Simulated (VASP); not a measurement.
A run of VASP 6.6.1:

POSCAR

```
AlGaN2
1.0
    5.8451300317      0.0000000000      0.0000000000
    0.0000000000      5.8451300317      0.0000000000
    0.0000000000      0.0000000000      8.2744587813
Al N Ga
8 16 8
Direct
   -0.0007402744      0.0097623149      0.0002340939
    0.0009113570      0.0020256179      0.4975457741
    0.0082056344      0.5075543202      0.0078842619
   -0.0004282197      0.4981375922      0.5010006225
    0.4981492258      0.0022815575     -0.0026648269
    0.4956981255     -0.0041458445      0.4936372406
    0.4975956025      0.5043803960      0.0015076515
    0.5095761743      0.5061136337      0.4985240859
    0.0063495593     -0.0003419941      0.2466158880
    0.2474872231      0.2509276940      0.0020262352
   -0.0091111746     -0.0044346319      0.7478782798
    0.2504953683      0.2473796121      0.4967534565
   -0.0019044914      0.4927789432      0.2508909712
    0.2580100001      0.7466530216      0.0018462839
    0.0034620273      0.4859782391      0.7477635896
    0.2446706903      0.7479159533      0.4989169817
    0.5053204948      0.0030497183      0.2443201487
    0.7571097608      0.2379007811     -0.0022402674
    0.4869438292     -0.0012499294      0.7579096308
    0.7579123092      0.2462858811      0.5007668912
    0.5115653516      0.5008439477      0.2508896418
    0.7492428699      0.7423602172      0.0068072126
    0.5022435744      0.4942016661      0.7440837114
    0.7487679446      0.7461960600      0.5029657057
    0.2467245369      0.2547229902      0.2501068716
    0.2508342829      0.2467289850      0.7521413985
    0.2508811595      0.7518400748      0.2498252822
    0.2479778879      0.7444527284      0.7477429236
    0.7496579163      0.2555686515      0.2527936939
    0.7542588405      0.2482897715      0.7487107210
    0.7480959322      0.7490955678      0.2484154015
    0.7443695823      0.7519654783      0.7515284279
```

INCAR.step1

```
SYSTEM = AlGaN2
ALGO = Normal
EDIFF = 1E-4
ENCUT = 520
GGA = PE
ISMEAR = -1
LASPH = .TRUE.
LCHARG = .FALSE.
LREAL = Auto
LWAVE = .TRUE.
NBANDS = 126
NELM = 80
PREC = Accurate
SIGMA = 0.02
```

The input INCAR.step2:

```
SYSTEM = AlGaN2
ALGO = Normal
EDIFF = 1E-6
ENCUT = 520
ISIF = 2
ISMEAR = -1
ISTART = 1
LASPH = .TRUE.
LCHARG = .FALSE.
LMIXTAU = .TRUE.
LREAL = Auto
LWAVE = .FALSE.
METAGGA = R2SCAN
NBANDS = 126
NELM = 80
PREC = Accurate
SIGMA = 0.02
```

Contents of KPOINTS:

```
k-points
0
G
  2 2 2
  0 0 0
```

Potentials or basis: VASP PAW PBE potentials, release 64 (Al, N, Ga_d).

Run with:

```sh
$ cat potpaw_PBE.64/Al/POTCAR potpaw_PBE.64/N/POTCAR potpaw_PBE.64/Ga_d/POTCAR > POTCAR
$ cp INCAR.step1 INCAR
$ mpirun -np 1 vasp_std > vasp.out
$ cp INCAR.step2 INCAR
$ mpirun -np 1 vasp_std > vasp.out
```

Hardware: 1 thread of Intel(R) Xeon(R) Platinum 8488C (Sapphire Rapids), with other jobs on the host.

**Question.** Estimate the wall time of this run.

**Answer.** It took 17 min on 1 thread of Intel(R) Xeon(R) Platinum 8488C (Sapphire Rapids), with other jobs on the host, peak memory 0.52 GiB. Counts: k points 8.
